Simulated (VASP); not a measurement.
# Sc5S (P-6m2) in VASP: further runs

Runs on Sc5S. Level: PBE. Tasks: single point.

All numbers are computed with VASP 6.6.1; they aren't measurements. Logs are shortened: lines on timing, memory, paths and dates and some standing lists are left out, and cuts for length are marked.

## Step 1: The cell of the first run

Symmetry: P-6m2, No. 187, hexagonal system. Conventional cell: a = 3.396 Å, b = 3.396 Å, c = 13.761 Å, α = 90.00°, β = 90.00°, γ = 120.00°. Sc (site symmetry 3m) has 3 S at 2.61 Å and 10 Sc at 3.27 to 3.44 Å within 3.5 Å. Within 4.4 Å of Sc (site symmetry 3m) lie 12 Sc at 3.21 to 3.40 Å and 1 S at 4.34 Å. Sc (site symmetry -6m2) has 12 Sc at 3.21 to 3.40 Å within 4.2 Å. S (site symmetry -6m2) has 6 Sc at 2.61 Å and 6 S at 3.40 Å within 3.4 Å.

## Step 2: Single point, PBE

File INCAR:

```
SYSTEM = Sc5S
ALGO     = Normal         ! electronic algorithm
EDIFF    = 1E-6           ! SCF threshold, eV
ENCUT    = 520            ! plane-wave cutoff, eV
GGA      = PE             ! functional
ISIF     = 2              ! what is computed and relaxed
ISMEAR   = 0              ! smearing method
LASPH    = .True.         ! aspherical terms in the spheres
LCHARG   = .False.        ! write CHGCAR
LREAL    = .False.        ! projectors in reciprocal space
LWAVE    = .False.        ! write WAVECAR
NBANDS   = 73             ! bands
NELM     = 60             ! most SCF steps
PREC     = Accurate       ! precision mode
SIGMA    = 0.2            ! smearing width, eV
```

File KPOINTS:

```
k-points
0
Gamma
  6 4 2
  0 0 0
```

File POSCAR:

```
Sc5S
1.0
    1.6981739937     -2.9413236372      0.0000000000
   -5.0945219812     -2.9413236372      0.0000000000
    0.0000000000      0.0000000000    -13.7611787041
Sc S
10 2
Direct
    0.5000000000      0.8333333333      0.1249818119
    1.0000000000      0.3333333333      0.1249818119
    0.5000000000      0.8333333333      0.8750181881
    1.0000000000      0.3333333333      0.8750181881
    0.5000000000      0.5000000000      0.6849622284
    0.0000000000      0.0000000000      0.6849622284
    0.5000000000      0.8333333333      0.5000000000
    1.0000000000      0.3333333333      0.5000000000
    0.5000000000      0.5000000000      0.3150377716
    0.0000000000      0.0000000000      0.3150377716
    0.0000000000      1.0000000000      0.0000000000
    0.5000000000      0.5000000000      0.0000000000
```

Potentials or basis: VASP PAW PBE potentials, release 64 (Sc_sv, S).

Launch:

```console
$ cat potpaw_PBE.64/Sc_sv/POTCAR potpaw_PBE.64/S/POTCAR > POTCAR
$ mpirun -np 1 vasp_std > vasp.out
```

OUTCAR:

```text
SYSTEM = Sc5S
   EDIFF = 1E-6
   ENCUT = 520
   GGA = PE
   ISIF = 2
   ISMEAR = 0
   LASPH = .True.
   LREAL = .False.
   NELM = 60
   PREC = Accurate

 ion  position               nearest neighbor table
   1  0.500  0.833  0.125-  12 2.61  11 2.61  11 2.61   9 3.27  10 3.27  10 3.27   2 3.40   2 3.40
                             2 3.40   2 3.40
   2  0.000  0.333  0.125-  11 2.61  12 2.61  12 2.61  10 3.27   9 3.27   9 3.27   1 3.40   1 3.40
                             1 3.40   1 3.40
   3  0.500  0.833  0.875-  12 2.61  11 2.61  11 2.61   5 3.27   6 3.27   6 3.27   4 3.40   4 3.40
                             4 3.40   4 3.40
   4  0.000  0.333  0.875-  11 2.61  12 2.61  12 2.61   6 3.27   5 3.27   5 3.27   3 3.40   3 3.40
                             3 3.40   3 3.40
   5  0.500  0.500  0.685-   7 3.21   8 3.21   8 3.21   3 3.27   4 3.27   4 3.27   6 3.40   6 3.40
                             6 3.40   6 3.40
   6  0.000  0.000  0.685-   8 3.21   7 3.21   7 3.21   4 3.27   3 3.27   3 3.27   5 3.40   5 3.40
                             5 3.40   5 3.40
   7  0.500  0.833  0.500-   5 3.21   9 3.21   6 3.21  10 3.21   6 3.21  10 3.21   8 3.40   8 3.40
                             8 3.40   8 3.40
   8  0.000  0.333  0.500-   6 3.21  10 3.21   9 3.21   5 3.21   5 3.21   9 3.21   7 3.40   7 3.40
                             7 3.40   7 3.40
   9  0.500  0.500  0.315-   7 3.21   8 3.21   8 3.21   1 3.27   2 3.27   2 3.27  10 3.40  10 3.40
                            10 3.40  10 3.40
  10  0.000  0.000  0.315-   8 3.21   7 3.21   7 3.21   2 3.27   1 3.27   1 3.27   9 3.40   9 3.40
                             9 3.40   9 3.40
  11  0.000  0.000  0.000-   2 2.61   4 2.61   1 2.61   3 2.61   3 2.61   1 2.61
  12  0.500  0.500  0.000-   1 2.61   3 2.61   2 2.61   4 2.61   2 2.61   4 2.61

  LATTYP: Found a simple orthorhombic cell.
 ALAT       =     3.3963479874
 B/A-ratio  =     1.7320508076
 C/A-ratio  =     4.0517575805

  Lattice vectors:

 A1 = (   1.6981739937,  -2.9413236372,   0.0000000000)
 A2 = (  -5.0945219812,  -2.9413236372,   0.0000000000)
 A3 = (   0.0000000000,   0.0000000000, -13.7611787041)

Analysis of symmetry for initial positions (statically):
=====================================================================
 Subroutine PRICEL returns following result:

  LATTYP: Found a hexagonal cell.
 ALAT       =     3.3963479874
 C/A-ratio  =     4.0517575805

  Lattice vectors:

 A1 = (  -1.6981739937,   2.9413236372,   0.0000000000)
 A2 = (   3.3963479874,   0.0000000000,   0.0000000000)
 A3 = (   0.0000000000,   0.0000000000, -13.7611787041)

   2 primitive cells build up your supercell.

[... 153 lines left out ...]
   EFERMI =   0.00;   METHOD = LEGACY
   ISMEAR =     0;   SIGMA  =   0.20  broadening in eV -4-tet -1-fermi 0-gaus
   EFERMI_NEDOS =   21; number of points for ismear=-14 and -15
   IALGO  =     38    algorithm
   IMIX   =      4    mixing-type and parameters
     AMIX     =   0.40;   BMIX     =  1.00
     AMIX_MAG =   1.60;   BMIX_MAG =  1.00
  volume/ion in A,a.u.               =      22.91       154.62
  Fermi-wavevector in a.u.,A,eV,Ry     =   1.248671  2.359645 21.213909  1.559178
  Thomas-Fermi vector in A             =   2.382747
   LORBIT       =      0    0 simple, 1 ext, 2 COOP (PROOUT), +10 PAW based schemes
   GGA     = PE    functional components
   LHFCALC =     F    Hartree Fock is set to
   AEXX    =    0.0000 exact exchange contribution
   IVDW    =     0    specifies the selected vdW correction
   LEPSILON=     F    determine dielectric tensor
   LRPA    =     F    only Hartree local field effects (RPA)
 non-spin polarized calculation
 Gauss-broadening in eV      SIGMA  =   0.20
  energy-cutoff  :      520.00
  volume of cell :      274.94
 maximum number of plane-waves:      7456
 NGX is ok and might be reduce to    28

 number of electron     121.9999984 magnetization

 Free energy of the ion-electron system (eV)
  ---------------------------------------------------
  ext. energy  EPLUGINS =         0.00000000
  ---------------------------------------------------
  free energy    TOTEN  =       -77.65069323 eV

  energy without entropy =      -77.29386514  energy(sigma->0) =      -77.47227919

 E-fermi :   4.3040     XC(G=0): -10.0080

 val. band max:        4.2989357457   @ k =   0.3333   0.2500   0.5000
 cond. band min:       4.3072863640   @ k =   0.3333   0.0000   0.5000
 fundamental gap:      0.0083506183
 Fermi energy:         4.3039659943

 k-point     1 :       0.0000    0.0000    0.0000
  band No.  band energies     occupation
      1     -45.3363      2.00000
      2     -45.3298      2.00000
      3     -45.3096      2.00000
      4     -45.3036      2.00000
      5     -45.1865      2.00000
      6     -45.1769      2.00000
[... 1813 lines left out ...]
     72       5.6620      0.00000
     73       5.7241      0.00000

------------------------ aborting loop because EDIFF is reached ----------------------------------------

  FORCE on cell =-STRESS in cart. coord.  units (eV):
  Direction    XX          YY          ZZ          XY          YZ          ZX
  --------------------------------------------------------------------------------------
  -------------------------------------------------------------------------------------
  Total        0.1101414      0.0845254      0.4484105      0.0221841      0.0000000      0.0000000
  in kB        0.6418306      0.4925577      2.6130383      0.1292741      0.0000000      0.0000000
  external PRESSURE =       1.2491422 kB  Pullay stress =       0.0000000 kB

 VOLUME and BASIS-vectors are now :
 -----------------------------------------------------------------------------
  energy-cutoff  :      520.00
  volume of cell :      274.94
      direct lattice vectors                 reciprocal lattice vectors
     1.698173994 -2.941323637  0.000000000     0.147216952 -0.254987241  0.000000000
    -5.094521981 -2.941323637  0.000000000    -0.147216952 -0.084995747  0.000000000
     0.000000000  0.000000000-13.761178704     0.000000000  0.000000000 -0.072668194

 POSITION                                       TOTAL-FORCE (eV/Angst)
 -----------------------------------------------------------------------------------
     -3.39635     -3.92176     -1.71990        -0.002158     -0.001246     -0.030302
     -1.69817     -0.98044     -1.71990        -0.002158     -0.001246     -0.030302
     -3.39635     -3.92176    -12.04128        -0.002158     -0.001246      0.030302
     -1.69817     -0.98044    -12.04128        -0.002158     -0.001246      0.030302
     -1.69817     -2.94132     -9.42589        -0.001327     -0.000766     -0.019650
      0.00000      0.00000     -9.42589        -0.001327     -0.000766     -0.019650
     -3.39635     -3.92176     -6.88059         0.002854      0.001648      0.000000
     -1.69817     -0.98044     -6.88059         0.002854      0.001648      0.000000
     -1.69817     -2.94132     -4.33529        -0.001327     -0.000766      0.019650
      0.00000      0.00000     -4.33529        -0.001327     -0.000766      0.019650
      0.00000      0.00000      0.00000         0.004114      0.002375      0.000000
     -1.69817     -2.94132      0.00000         0.004114      0.002375      0.000000
 -----------------------------------------------------------------------------------
    total drift:                                0.000052      0.000030     -0.000000

  FREE ENERGIE OF THE ION-ELECTRON SYSTEM (eV)
  ---------------------------------------------------
  free  energy   TOTEN  =       -77.6506932331 eV

  energy  without entropy=      -77.2938651419  energy(sigma->0) =      -77.47227919
```

OSZICAR:

```text
N       E                     dE             d eps       ncg     rms          rms(c)
DAV:   1     0.276230218214E+04    0.27623E+04   -0.52394E+04  3512   0.175E+03
DAV:   2     0.204425310482E+03   -0.25579E+04   -0.25322E+04  5000   0.821E+02
DAV:   3    -0.643618450562E+02   -0.26879E+03   -0.26081E+03  5865   0.350E+02
DAV:   4    -0.855354606107E+02   -0.21174E+02   -0.20319E+02  5800   0.743E+01
DAV:   5    -0.865893025673E+02   -0.10538E+01   -0.10215E+01  5776   0.188E+01    0.199E+01
DAV:   6    -0.805768740289E+02    0.60124E+01   -0.36873E+01  5000   0.333E+01    0.113E+01
DAV:   7    -0.814938313184E+02   -0.91696E+00   -0.42337E+01  5808   0.211E+01    0.981E+00
DAV:   8    -0.779442756569E+02    0.35496E+01   -0.12326E+01  5279   0.126E+01    0.434E+00
DAV:   9    -0.777715140325E+02    0.17276E+00   -0.36394E+00  5032   0.790E+00    0.267E+00
DAV:  10    -0.776957863559E+02    0.75728E-01   -0.84233E-01  5536   0.352E+00    0.133E+00
DAV:  11    -0.776526829183E+02    0.43103E-01   -0.38173E-01  5128   0.226E+00    0.454E-01
DAV:  12    -0.776506630814E+02    0.20198E-02   -0.36611E-02  5232   0.995E-01    0.146E-01
DAV:  13    -0.776507327595E+02   -0.69678E-04   -0.37865E-03  5296   0.350E-01    0.620E-02
DAV:  14    -0.776506982835E+02    0.34476E-04   -0.58999E-04  5232   0.156E-01    0.293E-02
DAV:  15    -0.776506924543E+02    0.58292E-05   -0.62005E-05  5728   0.480E-02    0.118E-02
DAV:  16    -0.776506932331E+02   -0.77881E-06   -0.70551E-06  3672   0.193E-02
   1 F= -.77650693E+02 E0= -.77472279E+02  d E =-.356828E+00
```

It took 25 min on 1 thread of Intel Xeon 8259CL, shared host; peak memory 0.58 GiB.

What came out:

* Free energy: -77.6507 eV
* Pressure: 0.1 GPa
* Largest force: 0.030 eV/Å
* Band gap on the k mesh: zero (bands 61 and 62 overlap by 0.73 eV)

Forces in eV/Å, atoms in the order of the input:
```
Sc  -0.002 -0.001 -0.030
Sc  -0.002 -0.001 -0.030
Sc  -0.002 -0.001  0.030
Sc  -0.002 -0.001  0.030
Sc  -0.001 -0.001 -0.020
Sc  -0.001 -0.001 -0.020
Sc   0.003  0.002  0.000
Sc   0.003  0.002  0.000
Sc  -0.001 -0.001  0.020
Sc  -0.001 -0.001  0.020
S    0.004  0.002  0.000
S    0.004  0.002  0.000
```

## Step 3: Single point, PBE

File INCAR:

```
ALGO = Normal
EDIFF = 1E-6
ENCUT = 500
GGA = PE
GGA_COMPAT = F
ISIF = 2
ISMEAR = 0
LASPH = T
LCHARG = T
LELF = T
LREAL = F
LVHAR = T
LWAVE = F
NBANDS = 40
NELM = 120
PREC = Accurate
SIGMA = 0.2
```

File KPOINTS:

```
k-points
0
Gamma
  6 6 1
```

File POSCAR:

```
Sc5S
1.0
    3.3741378487      0.0000000000      0.0000000000
   -1.6870689243      2.9220890928      0.0000000000
    0.0000000000      0.0000000000     13.8857709199
Sc S
5 1
Direct
    0.6666666667      0.3333333333      0.8750294078
    0.0000000000      0.0000000000      0.6863440703
    0.6666666667      0.3333333333      0.5000000000
    0.0000000000      0.0000000000      0.3136559297
    0.6666666667      0.3333333333      0.1249705922
    0.0000000000      0.0000000000      0.0000000000
```

Potentials or basis: VASP PAW PBE potentials, release 64 (Sc_sv, S).

Launch:

```console
$ cat potpaw_PBE.64/Sc_sv/POTCAR potpaw_PBE.64/S/POTCAR > POTCAR
$ mpirun -np 1 vasp_std > vasp.out
```

OUTCAR:

```text
EDIFF = 1E-6
   ENCUT = 500
   GGA = PE
   ISIF = 2
   ISMEAR = 0
   LASPH = T
   LREAL = F
   NELM = 120
   PREC = Accurate

 ion  position               nearest neighbor table
   1  0.667  0.333  0.875-   6 2.61   6 2.61   6 2.61   2 3.26   2 3.26   2 3.26
   2  0.000  0.000  0.686-   3 3.24   3 3.24   3 3.24   1 3.26   1 3.26   1 3.26
   3  0.667  0.333  0.500-   2 3.24   4 3.24   2 3.24   4 3.24   2 3.24   4 3.24
   4  0.000  0.000  0.314-   3 3.24   3 3.24   3 3.24   5 3.26   5 3.26   5 3.26
   5  0.667  0.333  0.125-   6 2.61   6 2.61   6 2.61   4 3.26   4 3.26   4 3.26
   6  0.000  0.000  0.000-   1 2.61   5 2.61   1 2.61   5 2.61   1 2.61   5 2.61

  LATTYP: Found a hexagonal cell.
 ALAT       =     3.3741378487
 C/A-ratio  =     4.1153537711

  Lattice vectors:

 A1 = (   3.3741378487,   0.0000000000,   0.0000000000)
 A2 = (  -1.6870689243,   2.9220890928,   0.0000000000)
 A3 = (   0.0000000000,   0.0000000000,  13.8857709199)

Analysis of symmetry for initial positions (statically):
=====================================================================
 Subroutine PRICEL returns:
[... 165 lines left out ...]
 cond. band min:       4.3598745030   @ k =   0.3333  -0.0000   0.0000
 fundamental gap:      0.0689299192
 Fermi energy:         4.3400865535

 k-point     1 :       0.0000    0.0000    0.0000
  band No.  band energies     occupation
      1     -45.2709      2.00000
      2     -45.2650      2.00000
      3     -45.1884      2.00000
      4     -45.1717      2.00000
      5     -45.1410      2.00000
      6     -24.0179      2.00000
[... 290 lines left out ...]
     39       6.4873      0.00000
     40       6.5277      0.00000

------------------------ aborting loop because EDIFF is reached ----------------------------------------

  FORCE on cell =-STRESS in cart. coord.  units (eV):
  Direction    XX          YY          ZZ          XY          YZ          ZX
  --------------------------------------------------------------------------------------
  -------------------------------------------------------------------------------------
  Total        0.6441005      0.6441005      0.2523742      0.0000000     -0.0000000     -0.0000000
  in kB        7.5376848      7.5376848      2.9534475      0.0000000     -0.0000000     -0.0000000
  external PRESSURE =       6.0096057 kB  Pullay stress =       0.0000000 kB

 VOLUME and BASIS-vectors are now :
 -----------------------------------------------------------------------------
  energy-cutoff  :      500.00
  volume of cell :      136.91
      direct lattice vectors                 reciprocal lattice vectors
     3.374137849  0.000000000  0.000000000     0.296372005  0.171110457  0.000000000
    -1.687068924  2.922089093  0.000000000     0.000000000  0.342220914  0.000000000
     0.000000000  0.000000000 13.885770920     0.000000000  0.000000000  0.072016167

 POSITION                                       TOTAL-FORCE (eV/Angst)
 -----------------------------------------------------------------------------------
      1.68707      0.97403     12.15046         0.000000      0.000000      0.007814
      0.00000      0.00000      9.53042         0.000000     -0.000000     -0.006716
      1.68707      0.97403      6.94289        -0.000000      0.000000      0.000000
      0.00000      0.00000      4.35535         0.000000     -0.000000      0.006716
      1.68707      0.97403      1.73531         0.000000      0.000000     -0.007814
      0.00000      0.00000      0.00000         0.000000      0.000000      0.000000
 -----------------------------------------------------------------------------------
    total drift:                               -0.000001      0.000000      0.000000

  FREE ENERGIE OF THE ION-ELECTRON SYSTEM (eV)
  ---------------------------------------------------
  free  energy   TOTEN  =       -38.7870129969 eV

  energy  without entropy=      -38.5809964343  energy(sigma->0) =      -38.68400472
```

OSZICAR:

```text
N       E                     dE             d eps       ncg     rms          rms(c)
DAV:   1     0.123716723429E+04    0.12372E+04   -0.26260E+04   560   0.155E+03
DAV:   2     0.695558773969E+02   -0.11676E+04   -0.11497E+04   752   0.719E+02
DAV:   3    -0.368195887650E+02   -0.10638E+03   -0.10234E+03   928   0.282E+02
DAV:   4    -0.431016196649E+02   -0.62820E+01   -0.60362E+01   936   0.580E+01
DAV:   5    -0.432684210994E+02   -0.16680E+00   -0.16585E+00   912   0.124E+01    0.141E+01
DAV:   6    -0.399275114674E+02    0.33409E+01   -0.15326E+01   824   0.292E+01    0.752E+00
DAV:   7    -0.412696834174E+02   -0.13422E+01   -0.19453E+01   904   0.179E+01    0.766E+00
DAV:   8    -0.390253980557E+02    0.22443E+01   -0.80134E+00   896   0.127E+01    0.348E+00
DAV:   9    -0.388484004642E+02    0.17700E+00   -0.17442E+00   824   0.680E+00    0.201E+00
DAV:  10    -0.388075703049E+02    0.40830E-01   -0.38627E-01   896   0.278E+00    0.897E-01
DAV:  11    -0.387880599679E+02    0.19510E-01   -0.14324E-01   872   0.196E+00    0.316E-01
DAV:  12    -0.387875053208E+02    0.55465E-03   -0.21222E-02   856   0.101E+00    0.159E-01
DAV:  13    -0.387870136669E+02    0.49165E-03   -0.37683E-03   824   0.432E-01    0.333E-02
DAV:  14    -0.387870170095E+02   -0.33426E-05   -0.30618E-04   912   0.141E-01    0.209E-02
DAV:  15    -0.387870130653E+02    0.39441E-05   -0.30289E-05   848   0.452E-02    0.675E-03
DAV:  16    -0.387870129969E+02    0.68459E-07   -0.42680E-06   560   0.183E-02
   1 F= -.38787013E+02 E0= -.38684005E+02  d E =-.206017E+00
```

Run time: 1.7 min. Hardware: 1 thread of Intel Xeon (Emerald Rapids), shared host; peak memory 0.27 GiB.

What came out:

```yaml
Free_energy: -38.7870 eV
Pressure: 0.6 GPa
Largest_force: 0.008 eV/Å
Band_gap_on_the_k_mesh: zero (an odd number of electrons rules out a gap without spin polarisation)
```

Forces in eV/Å, atoms in the order of the input:
```
Sc   0.000  0.000  0.008
Sc   0.000  0.000 -0.007
Sc   0.000  0.000  0.000
Sc   0.000  0.000  0.007
Sc   0.000  0.000 -0.008
S    0.000  0.000  0.000
```

Caveat: the k points lie up to 0.45 Å⁻¹ apart, too coarse for converged energies and pressures of a metal.

The gap in the log of VASP goes by the Fermi energy; the results here count the filled bands.